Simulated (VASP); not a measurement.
Input of a VASP 6.6.1 run:

The input INCAR:

```
SYSTEM = CoSi
PREC = Accurate
ENCUT = 520
EDIFF = 1E-7
ISMEAR = -1
SIGMA = 0.05
LREAL = .FALSE.
LASPH = .TRUE.
NELM = 80
ALGO = Normal
ISIF = 2
LWAVE = .FALSE.
LCHARG = .FALSE.
GGA = PE
NBANDS = 14
```

The input KPOINTS:

```
Automatic mesh
0
G
  15 15 15
  0 0 0
```

The input POSCAR:

```
CoSi
1.0
    0.0000000000      2.2746774544      2.2746774544
    2.2746774544      0.0000000000      2.2746774544
    2.2746774544      2.2746774544      0.0000000000
Co Si
1 1
Direct
    0.0000000000      0.0000000000      0.0000000000
    0.5000000000      0.5000000000      0.5000000000
```

Potentials or basis: VASP PAW PBE potentials, release 64 (Co, Si).

Run with:

```sh
$ cat potpaw_PBE.64/Co/POTCAR potpaw_PBE.64/Si/POTCAR > POTCAR
$ mpirun -np 1 vasp_std > vasp.out
```

(1) What does it give for the band gap on the k mesh?

(2) Predict the pressure.

Answers

(1) zero (an odd number of electrons rules out a gap without spin polarisation).

(2) 14.0 GPa.

Caveat: the cell stands under pressure; the run has no spin polarisation.

Timing: the PBE single point behind this (2 atoms in its input) needed 50 s on one MPI rank of Intel Xeon 8259CL. The host was shared with other jobs.
